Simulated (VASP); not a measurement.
# Al (Im-3m) in VASP: single point with r2SCAN+rVV10

Aim: the single point of Al with r2SCAN+rVV10.

All numbers are computed with VASP 6.6.1; they aren't measurements. Logs are shortened: lines on timing, memory, paths and dates and some standing lists are left out, and cuts for length are marked.

## (1) The cell of the first run

Symmetry: Im-3m, No. 229, cubic system. Conventional cell: a = 3.214 Å, b = 3.214 Å, c = 3.214 Å, α = 90.00°, β = 90.00°, γ = 90.00°. Within 3.7 Å of Al (site symmetry m-3m) lie 14 Al at 2.78 to 3.21 Å.

This isn't the form of Al at room conditions, which is fcc.

## (2) Single point, r2SCAN+rVV10

The input, POSCAR:

```
Al
1.0
   -1.6070005753      1.6070005753      1.6070005753
    1.6070005753     -1.6070005753      1.6070005753
    1.6070005753      1.6070005753     -1.6070005753
Al
1
Direct
    0.0000000000      0.0000000000      0.0000000000
```

The input, INCAR.step1:

```
SYSTEM = Al
ALGO = Normal
EDIFF = 1E-5
ENCUT = 550
GGA = PE
GGA_COMPAT = .False.
ISMEAR = 0
LASPH = .True.
LCHARG = .False.
LREAL = .False.
LWAVE = .True.
NBANDS = 8
NELM = 120
PREC = Accurate
SIGMA = 0.1
```

The input, INCAR.step2:

```
SYSTEM = Al
ALGO = Normal
BPARAM = 11.95
CPARAM = 0.0093
EDIFF = 1E-6
ENCUT = 550
GGA_COMPAT = .False.
ISIF = 2
ISMEAR = 0
ISTART = 1
IVDW_NL = 2
LASPH = .True.
LCHARG = .False.
LMIXTAU = .True.
LREAL = .False.
LUSE_VDW = .True.
LWAVE = .False.
METAGGA = R2SCAN
NBANDS = 8
NELM = 120
PREC = Accurate
SIGMA = 0.1
```

The input, KPOINTS:

```
k-points
0
Gamma
  8 8 8
  0 0 0
```

Potentials or basis: VASP PAW PBE potentials, release 64 (Al).

On the command line:

```
cat potpaw_PBE.64/Al/POTCAR > POTCAR
cp INCAR.step1 INCAR
mpirun -np 1 vasp_std > vasp.out
cp INCAR.step2 INCAR
mpirun -np 1 vasp_std > vasp.out
```

OUTCAR:

```text
SYSTEM = Al
   BPARAM = 11.95
   EDIFF = 1E-6
   ENCUT = 550
   ISIF = 2
   ISMEAR = 0
   ISTART = 1
   IVDW_NL = 2
   LASPH = .True.
   LREAL = .False.
   METAGGA = R2SCAN
   NELM = 120
   PREC = Accurate

 ion  position               nearest neighbor table
   1  0.000  0.000  0.000-

  LATTYP: Found a body centered cubic cell.
 ALAT       =     3.2140011506

  Lattice vectors:

 A1 = (  -1.6070005753,   1.6070005753,   1.6070005753)
 A2 = (   1.6070005753,  -1.6070005753,   1.6070005753)
 A3 = (   1.6070005753,   1.6070005753,  -1.6070005753)

Analysis of symmetry for initial positions (statically):
=====================================================================
 Subroutine PRICEL returns:
 Original cell was already a primitive cell.

 Routine SETGRP: Setting up the symmetry group for a
 body centered cubic supercell.

 Subroutine GETGRP returns: Found 48 space group operations
 (whereof 48 operations were pure point group operations)
 out of a pool of 48 trial point group operations.

The static configuration has the point symmetry O_h .

Analysis of symmetry for dynamics (positions and initial velocities):
=====================================================================
 Subroutine PRICEL returns:
 Original cell was already a primitive cell.

 Routine SETGRP: Setting up the symmetry group for a
 body centered cubic supercell.

 Subroutine GETGRP returns: Found 48 space group operations
 (whereof 48 operations were pure point group operations)
 out of a pool of 48 trial point group operations.

The dynamic configuration has the point symmetry O_h .

 Subroutine INISYM returns: Found 48 space group operations
 (whereof 48 operations are pure point group operations),
 and found     1 'primitive' translations

----------------------------------------------------------------------------------------

                                     Primitive cell

  volume of cell :      16.6000

  direct lattice vectors                    reciprocal lattice vectors
    -1.607000575  1.607000575  1.607000575     0.000000000  0.311138657  0.311138657
     1.607000575 -1.607000575  1.607000575     0.311138657  0.000000000  0.311138657
     1.607000575  1.607000575 -1.607000575     0.311138657  0.311138657  0.000000000

  length of vectors
     2.783406644  2.783406644  2.783406644     0.440016508  0.440016508  0.440016508

  position of ions in fractional coordinates (direct lattice)
     0.000000000  0.000000000  0.000000000

  ion indices of the primitive-cell ions
   primitive index   ion index
                 1           1

----------------------------------------------------------------------------------------

 KPOINTS: k-points

Automatic generation of k-mesh.
 Grid dimensions read from file:
 generate k-points for:    8    8    8

 Generating k-lattice:

  Cartesian coordinates                     Fractional coordinates (reciprocal lattice)
     0.000000000  0.038892332  0.038892332     0.125000000  0.000000000  0.000000000
     0.038892332  0.000000000  0.038892332     0.000000000  0.125000000  0.000000000
     0.038892332  0.038892332  0.000000000     0.000000000  0.000000000  0.125000000

  Length of vectors
     0.055002063  0.055002063  0.055002063

  Shift w.r.t. Gamma in fractional coordinates (k-lattice)
     0.000000000  0.000000000  0.000000000

 Subroutine IBZKPT returns following result:
 ===========================================

 Found     29 irreducible k-points:

 Following reciprocal coordinates:
            Coordinates               Weight
  0.000000  0.000000  0.000000      1.000000
  0.125000  0.000000  0.000000     12.000000
  0.250000  0.000000  0.000000     12.000000
  0.375000  0.000000  0.000000     12.000000
  0.500000  0.000000  0.000000      6.000000
  0.125000  0.125000  0.000000     24.000000
[... 16 lines left out ...]
 -0.250000  0.250000  0.250000      6.000000
 -0.375000  0.375000  0.250000     24.000000
 [... further k-points ...]
   k-points           NKPTS =     29   k-points in BZ     NKDIM =     29   number of bands    NBANDS=      8
   number of dos      NEDOS =    301   number of ions     NIONS =      1
   total plane-waves  NPLWV =  13824
   dimension x,y,z NGX =    24 NGY =   24 NGZ =   24
   dimension x,y,z NGXF=    48 NGYF=   48 NGZF=   48
   ions per type =               1
   NGX,Y,Z   is equivalent  to a cutoff of  14.33, 14.33, 14.33 a.u.
   NGXF,Y,Z  is equivalent  to a cutoff of  28.67, 28.67, 28.67 a.u.
 SYSTEM =  Al
   PREC   = accura    normal or accurate (medium, high low for compatibility)
   ISTART =      1    job   : 0-new  1-cont  2-samecut
   ICHARG =      0    charge: 1-file 2-atom 10-const
   ISPIN  =      1    spin polarized calculation?
   LNONCOLLINEAR =      F non collinear calculations
   LSORBIT =      F    spin-orbit coupling
   LASPH  =      T    aspherical Exc in radial PAW
   ENCUT  =  550.0 eV  40.42 Ry    6.36 a.u.   5.32  5.32  5.32*2*pi/ulx,y,z
   NELM   =    120;   NELMIN=  2; NELMDL=  0     # of ELM steps
   EDIFF  = 0.1E-05   stopping-criterion for ELM
   LREAL  =      F    real-space projection
   EDIFFG = 0.1E-04   stopping-criterion for IOM
   NSW    =      0    number of steps for IOM
   IBRION =     -1    ionic relax: 0-MD 1-quasi-New 2-CG
   NFREE  =      0    steps in history (QN), initial steepest desc. (CG)
   ISIF   =      2    stress and relaxation
   ISYM   =      2    0-nonsym 1-usesym 2-fastsym
   POTIM  = 0.5000    time-step for ionic-motion
   TEBEG  =    0.0;   TEEND  =   0.0 temperature during run
   PSTRESS=    0.0 pullay stress
   NELECT =       3.0000    total number of electrons
   NUPDOWN=      -1.0000    fix difference up-down
   EMIN   =  10.00;   EMAX   =-10.00  energy-range for DOS
   EFERMI =   0.00;   METHOD = LEGACY
   ISMEAR =     0;   SIGMA  =   0.10  broadening in eV -4-tet -1-fermi 0-gaus
   EFERMI_NEDOS =   21; number of points for ismear=-14 and -15
   IALGO  =     38    algorithm
   IMIX   =      4    mixing-type and parameters
     AMIX     =   0.40;   BMIX     =  1.00
     AMIX_MAG =   1.60;   BMIX_MAG =  1.00
  volume/ion in A,a.u.               =      16.60       112.02
  Fermi-wavevector in a.u.,A,eV,Ry     =   0.925577  1.749087 11.656013  0.856693
  Thomas-Fermi vector in A             =   2.051446
   LORBIT       =      0    0 simple, 1 ext, 2 COOP (PROOUT), +10 PAW based schemes
   METAGGA = R2SCAN    functional components
   LHFCALC =     F    Hartree Fock is set to
   AEXX    =    0.0000 exact exchange contribution
   IVDW_NL    =     2    kernel type
   BPARAM     =11.9500
   IVDW    =     0    specifies the selected vdW correction
   LEPSILON=     F    determine dielectric tensor
   LRPA    =     F    only Hartree local field effects (RPA)
 non-spin polarized calculation
 Gauss-broadening in eV      SIGMA  =   0.10
  energy-cutoff  :      550.00
  volume of cell :       16.60
 maximum number of plane-waves:       496
 NGX is ok and might be reduce to    24

 number of electron       3.0000000 magnetization

 Free energy of the ion-electron system (eV)
  ---------------------------------------------------
  ext. energy  EPLUGINS =         0.00000000
  ---------------------------------------------------
  free energy    TOTEN  =        -6.51399430 eV

  energy without entropy =       -6.50658603  energy(sigma->0) =       -6.51029017

 E-fermi :   8.1175     XC(G=0): -10.9078

 val. band max:        7.8876108935   @ k =   0.5000   0.5000   0.3750
 cond. band min:       8.1264748162   @ k =  -0.3750   0.3750   0.1250
 fundamental gap:      0.2388639227
 Fermi energy:         8.1175060649

 k-point     1 :       0.0000    0.0000    0.0000
  band No.  band energies     occupation
      1      -3.8578      2.00000
      2      21.9593      0.00000
      3      21.9593      0.00000
      4      21.9593      0.00000
      5      23.7796      0.00000
      6      23.7796      0.00000
      7      23.7796      0.00000
      8      25.1761      0.00000

 k-point     2 :       0.1250    0.0000    0.0000
  band No.  band energies     occupation
      1      -3.3815      2.00000
      2      17.9307      0.00000
      3      20.0530      0.00000
      4      20.4386      0.00000
      5      22.1344      0.00000
      6      23.2284      0.00000
      7      25.0084      0.00000
      8      25.5416      0.00000

 k-point     3 :       0.2500    0.0000    0.0000
  band No.  band energies     occupation
      1      -1.9619      2.00000
      2      12.5185      0.00000
      3      18.2154      0.00000
      4      18.4064      0.00000
      5      20.1893      0.00000
      6      21.6544      0.00000
      7      26.6335      0.00000
      8      26.7519      0.00000

 k-point     4 :       0.3750    0.0000    0.0000
  band No.  band energies     occupation
      1       0.3724      2.00000
      2       7.6933      2.00000
      3      17.0790      0.00000
      4      17.1031      0.00000
      5      18.9647      0.00000
      6      20.5582      0.00000
      7      28.3690      0.00000
      8      29.1399      0.00000

 k-point     5 :       0.5000    0.0000    0.0000
  band No.  band energies     occupation
      1       3.2681      2.00000
      2       3.9609      2.00000
      3      16.6272      0.00000
      4      16.7327      0.00000
      5      18.5525      0.00000
      6      20.1648      0.00000
      7      29.8388      0.00000
      8      31.2710      0.00000
[... 177 lines left out ...]
 k-point    22 :       0.2500    0.2500    0.2500
  band No.  band energies     occupation
      1       6.8262      2.00000
      2       6.8262      2.00000
      3       6.8262      2.00000
      4       8.7140      0.00000
      5      31.0830      0.00000
      6      31.0830      0.00000
      7      32.3671      0.00000
      8      32.3671      0.00000

 k-point    23 :      -0.2500    0.2500    0.2500
  band No.  band energies     occupation
      1      -0.0898      2.00000
      2      13.2991      0.00000
      3      13.2991      0.00000
      4      14.7793      0.00000
      5      16.7059      0.00000
      6      25.6562      0.00000
      7      27.0230      0.00000
      8      28.1041      0.00000

 k-point    24 :      -0.3750    0.3750    0.2500
  band No.  band energies     occupation
      1       2.2140      2.00000
      2       9.3844      0.00000
      3      12.0450      0.00000
      4      14.2314      0.00000
      5      17.1143      0.00000
      6      23.3613      0.00000
      7      25.4642      0.00000
      8      28.7153      0.00000

 [... further k-points ...]
[... 5 lines left out ...]
  --------------------------------------------------------------------------------------
  -------------------------------------------------------------------------------------
  Total       -0.2419886     -0.2419886     -0.2419886      0.0000000      0.0000000      0.0000000
  in kB      -23.3559396    -23.3559396    -23.3559396      0.0000000      0.0000000      0.0000000
  external PRESSURE =     -23.3559396 kB  Pullay stress =       0.0000000 kB

 VOLUME and BASIS-vectors are now :
 -----------------------------------------------------------------------------
  energy-cutoff  :      550.00
  volume of cell :       16.60
      direct lattice vectors                 reciprocal lattice vectors
    -1.607000575  1.607000575  1.607000575     0.000000000  0.311138657  0.311138657
     1.607000575 -1.607000575  1.607000575     0.311138657  0.000000000  0.311138657
     1.607000575  1.607000575 -1.607000575     0.311138657  0.311138657  0.000000000

 POSITION                                       TOTAL-FORCE (eV/Angst)
 -----------------------------------------------------------------------------------
      0.00000      0.00000      0.00000         0.000000     -0.000000      0.000000
 -----------------------------------------------------------------------------------
    total drift:                               -0.000000     -0.000000     -0.000000

  FREE ENERGIE OF THE ION-ELECTRON SYSTEM (eV)
  ---------------------------------------------------
  free  energy   TOTEN  =        -6.5139942994 eV

  energy  without entropy=       -6.5065860313  energy(sigma->0) =       -6.51029017
```

Run time: 43 s. Hardware: 1 thread of Intel Xeon 8481C, shared host; peak memory 0.2 GiB.

What came out:

```yaml
Free_energy: -6.5140 eV
Pressure: -2.3 GPa
Band_gap_on_the_k_mesh: zero (an odd number of electrons rules out a gap without spin polarisation)
```

Caveat: the PAW data sets were made with another functional, which shifts forces and pressure a little.

The gap in the log of VASP goes by the Fermi energy; the results here count the filled bands.